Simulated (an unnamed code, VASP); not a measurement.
BN: VASP beside the unnamed code

```
CELL_PARAMETERS angstrom
2.39700 0.00000 0.00000
-1.19850 2.07586 0.00000
0.00000 0.00000 28.00000
ATOMIC_POSITIONS crystal
B 0.33333 0.66667 0.51786
N 0.66667 0.33333 0.48214
```

Alike in both runs: task single point; functional LDA; k mesh 12 × 12 × 1; occupations gaussian, width 0.02 eV; no spin polarisation.

|  | VASP | unnamed code |
| --- | --- | --- |
| version | VASP 6.6.1 | unnamed code |
| potentials or method | VASP PAW LDA potentials, release 64 (B, N), cutoff 520 eV | scalar-relativistic, plane waves, PAW |
| valence electrons in the cell | 8 | 8 |

The unnamed code gave:

* gap on the k mesh at the Fermi level (eV): none
* rms of the force components (eV/Å): 4.187

**Question.** Which values does VASP return?

**Answer.** gap on the k mesh at the Fermi level (eV): none; rms of the force components (eV/Å): 4.179.

LDA's correlation is that of Perdew and Zunger in VASP and of Perdew and Wang (1992) in the unnamed code. Atom by atom the forces differ by 0.008 eV/Å (rms over components). A gap of «none» marks a metal or a gap that the smearing closes.

Time and hardware:

- unnamed code: 1.8 s of wall time on 1 thread of an Intel Xeon 6975P-C (Granite Rapids), started by `dft run input.yaml --threads 1 --pin off --max-ram 3072MiB --backend cpu --events-out ev --progress --plain --runs-dir out`.

Each run was timed once on a shared host, so it is rough. A run may also have computed things that aren't shown. The unnamed code was a development build.
